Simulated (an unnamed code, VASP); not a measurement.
Two plane-wave programs on LiGeBr2

INCAR

```
SYSTEM = LiGeBr2
PREC = Accurate
ENCUT = 600
EDIFF = 1E-6
ISMEAR = 0
SIGMA = 0.1
LREAL = .False.
LASPH = .True.
NELM = 60
ALGO = Normal
ISIF = 3
LWAVE = .False.
LCHARG = .False.
GGA = PE
IBRION = 2
NSW = 90
EDIFFG = -0.04
```

File KPOINTS:

```
regular mesh
0
Gamma
  6 6 4
  0 0 0
```

POSCAR

```
LiGeBr2
1.0
    3.5909089600      0.0000000000      0.0000000000
   -1.7954544800      3.1098183800      0.0000000000
    0.0000000000      0.0000000000      5.0287863700
Li Ge Br
1 1 2
Direct
    0.0000000000      0.0000000000      0.5000000000
    0.0000000000      0.0000000000      0.0000000000
    0.6666666700      0.3333333300      0.2812593500
    0.3333333300      0.6666666700      0.7187406500
```

Input for the unnamed code:

```yaml
crystal:
  lattice:
    - [3.59090896, 0.0, 0.0]
    - [-1.79545448, 3.10981838, 0.0]
    - [0.0, 0.0, 5.02878637]
  atoms:
    - { symbol: Li, position: [0.0, 0.0, 0.5] }
    - { symbol: Ge, position: [0.0, 0.0, 0.0] }
    - { symbol: Br, position: [0.66666667, 0.33333333, 0.28125935] }
    - { symbol: Br, position: [0.33333333, 0.66666667, 0.71874065] }
basis:
  ecutwfc: 420
kpoints:
  mp_grid: { grid: [6, 6, 4] }
hamiltonian:
  xc: pbe
scf:
  occupations: { method: gaussian, width: 0.1 }
  lower_state_search: "off"
output:
  forces: true
  stress: true
  eigenvalues: true
relax:
  adjacent_minimum: "off"
  f_tol: 0.04
  max_steps: 70
  cell: { stress_tol: 0.4 }
```

Alike in both runs: task relaxation of cell and atoms; functional PBE; k mesh 6 × 6 × 4; occupations gaussian, width 0.1 eV; no spin polarisation.

|  | VASP | unnamed code |
| --- | --- | --- |
| version | VASP 6.6.1 | unnamed code |
| potentials or method | VASP PAW PBE potentials, release 64 (Li_sv, Ge_d, Br), cutoff 600 eV | scalar-relativistic, plane waves, PAW |
| valence electrons in the cell | 31 | 31 |

```tsv
	VASP	unnamed code	unnamed code less VASP
gap on the k mesh at the Fermi level, each at its own relaxed structure (eV)	none	none	-
relaxed volume (Å³/atom)	25.65	26.09	+0.440
relaxed length of the cell vector where the two differ most in proportion (Å)	4.494	4.542	+0.0478
```

A gap of «none» marks a metal or a gap that the smearing closes.

Noted on VASP's run: the cutoff is under 1.25 times that of the potentials, so the pressure is a little rough; the volume moved by over 15 %.

Cost of the runs:

|  | unnamed code | VASP |
| --- | --- | --- |
| wall time | 29 s | not given |
| run on | 1 thread | 1 core |
| processor | Arm Neoverse V2 | Intel Xeon 8259CL |
| launch command | `dft run input.yaml --threads 1 --pin off --max-ram 2048MiB --backend cpu --events-out ev --progress --plain --runs-dir out` | `mpirun -np 1 vasp_std > vasp.out` |

Each time is that of a single run on a host shared with other jobs, which can slow it. The unnamed code's time covers its whole relaxation, of 10 steps. The unnamed code was a development build. These times show the scale of the cost.
